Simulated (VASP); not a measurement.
Write the native input for VASP 6.6.1 that does the following.

```yaml
Task: single point
Functional: PBEsol
Potentials_or_basis: VASP PAW PBE potentials, release 64 (Bi_d)
Cutoff: 500 eV
k_mesh: 11 × 11 × 11
Occupations: fermi-dirac, width 0.05 eV
Spin: no spin polarisation
Dipole_correction: no
Further_INCAR_settings: ALGO = Normal; EDIFF = 1e-06; NBANDS = 22
```

The structure of Bi lies in POSCAR:

```
Bi
1.0
    2.2611383358      1.3054689915      3.8907929092
   -2.2611383358      1.3054689915      3.8907929092
    0.0000000000     -2.6109374890      3.8907930750
Bi
2
Direct
    0.2364270625      0.2364270625      0.2364270625
    0.7635729375      0.7635729375      0.7635729375
```

One way to write it, as run:

INCAR

```
ALGO = Normal
EDIFF = 1E-6
ENCUT = 500
GGA = PS
GGA_COMPAT = False
ISIF = 2
ISMEAR = -1
LASPH = True
LCHARG = False
LREAL = False
LWAVE = False
NBANDS = 22
NELM = 120
PREC = Accurate
SIGMA = 0.05
```

KPOINTS

```
k-points
0
Gamma
  11 11 11
```

Potentials or basis: VASP PAW PBE potentials, release 64 (Bi_d).

The run is started by

```bash
$ cat potpaw_PBE.64/Bi_d/POTCAR > POTCAR
$ mpirun -np 1 vasp_std > vasp.out
```

Results of the run:

The pressure is 0.0 GPa, the largest force is 0.019 eV/Å and the band gap on the k mesh is zero (bands 15 and 16 overlap by 0.10 eV).

Caveat: the PAW data sets were made with another functional, which shifts forces and pressure a little; spin-orbit coupling is left out, which moves the levels of the heavy elements.

Wall time 2.6 min on 1 thread of Intel Xeon 8481C, on a shared host, peak memory 0.31 GiB.
